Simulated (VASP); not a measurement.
Crystal: NbAs.

```xyz
4
Lattice="-1.7363 1.7363 5.8797 1.7363 -1.7363 5.8797 1.7363 1.7363 -5.8797" Properties=species:S:1:pos:R:3 pbc="T T T"
Nb    0.0000    0.0000   -0.0126
Nb    0.0000    1.7363    2.9273
As    0.0000    0.0000    4.9045
As    1.7363    0.0000    1.9646
```

| Item | Value |
| --- | --- |
| Program | VASP 6.6.1 |
| Task | relaxation of cell and atoms |
| Functional | PBEsol |
| Potentials or basis | VASP PAW PBE potentials, release 64 (Nb_sv, As) |
| Cutoff | 600 eV |
| k mesh | 10 × 10 × 10 |
| Occupations | fermi-dirac, width 0.02 eV |
| Spin | no spin polarisation |

At the start: pressure -5.3 GPa; volume 17.73 Å³/atom.

Q: Where does the relaxation end?

A: Over 7 steps the energy falls by 9.5 meV/atom and the volume is 17.16 Å³/atom (-3.2 %); space group I4_1md (No. 109, to 0.1 Å) before and after.

Step by step:
```
step  energy change (eV)  largest force (eV/Å)  pressure (GPa)  volume (Å³)
   1              0.0000                0.0022           -5.32        70.90
   2              0.0834                0.0312           11.10        65.03
   3             -0.0376                0.0095           -0.11        68.73
   4             -0.0377                0.0097            0.01        68.69
   5             -0.0380                0.0214            0.01        68.66
   6             -0.0381                0.0288            0.02        68.65
   7             -0.0382                0.0014           -0.02        68.66
```

Final structure:
```
CELL_PARAMETERS angstrom
-1.72047 1.72047 5.79886
1.72047 -1.72047 5.79886
1.72047 1.72047 -5.79886
ATOMIC_POSITIONS crystal
Nb 0.99875 0.99875 0.00000
Nb 0.74875 0.24875 0.50000
As 0.41726 0.41726 0.00000
As 0.16725 0.66726 0.50000
```

Caveat: the PAW data sets were made with another functional, which shifts forces and pressure a little.

Cost: the PBEsol cell relaxation behind this (4 atoms in its input) took 56 min (wall time) on one MPI rank of Intel Xeon Platinum 8259CL (Skylake/Cascade Lake). The command was `mpirun -np 1 vasp_std > vasp.out`. The host was shared, so the time is rough.
